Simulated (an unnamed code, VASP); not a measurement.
# LiH: VASP beside the unnamed code

```
Li H
1.0
     2.92117    0.00000    0.00000
     0.00000    2.92117    0.00000
     0.00000    0.00000    2.92117
Li H
1 1
Direct
  0.00000 0.00000 0.00000
  0.50000 0.50000 0.50000
```

Alike in both runs: task single point; functional PBE; k mesh 10 × 10 × 10; occupations gaussian, width 0.02 eV; no spin polarisation.

|  | VASP | unnamed code |
| --- | --- | --- |
| version | VASP 6.6.1 | unnamed code |
| potentials or method | VASP PAW PBE potentials, release 64 (Li_sv, H) | scalar-relativistic, plane waves, PAW |
| plane-wave cutoff (eV) | 750 | 420 |
| valence electrons in the cell | 4 | 4 |

The unnamed code gave:

- gap on the k mesh at the Fermi level (eV): 0.87
- least direct gap on the mesh (eV): 3.84
- pressure (GPa): -7.6

Question: Which values does VASP return?

Answer: gap on the k mesh at the Fermi level (eV): 0.88; least direct gap on the mesh (eV): 3.84; pressure (GPa): -7.7.
